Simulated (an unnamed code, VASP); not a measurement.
Na: VASP beside the unnamed code

```
Na
1.0
     3.76700    0.00000    0.00000
    -1.88350    3.26232    0.00000
     0.00000    0.00000    6.00015
Na
2
Direct
  0.33333 0.66667 0.25000
  0.66667 0.33333 0.75000
```

Change from the starting cell: strain +0.000 along x and y, -0.025 along z, atoms carried along.

Alike in both runs: task single point; functional r2SCAN; k mesh 12 × 12 × 8; occupations gaussian, width 0.15 eV; no spin polarisation.

```csv
,VASP,unnamed code
version,VASP 6.6.1,unnamed code
potentials or method,"VASP PAW PBE potentials, release 64 (Na_pv)","scalar-relativistic, plane waves, PAW"
plane-wave cutoff (eV),520,500
valence electrons in the cell,14,18
```

|  | VASP | unnamed code | unnamed code less VASP |
| --- | --- | --- | --- |
| gap on the k mesh at the Fermi level (eV) | none | none | - |
| pressure (GPa) | 0.2 | 0.2 | 0.00 |
| traceless stress, the component that is largest in VASP (GPa) | 0.08 | 0.14 | +0.064 |

VASP's potentials were made for PBE, not for r2SCAN. A gap of «none» marks a metal or a gap that the smearing closes. VASP's potentials hold 14 valence electrons a cell and the unnamed code's 18, so a difference there can come from the potentials and not from the codes.

How long it took:

- unnamed code: 12 s of wall time on 1 thread of an Arm Neoverse V1, started by `dft run input.yaml --threads 1 --pin off --max-ram 2560MiB --backend cpu --events-out ev --progress --plain --runs-dir out`.

Each run was timed once on a host shared with other jobs, which can slow it. A run may also have computed things that aren't shown. The unnamed code was a development build. These times show the scale of the cost.
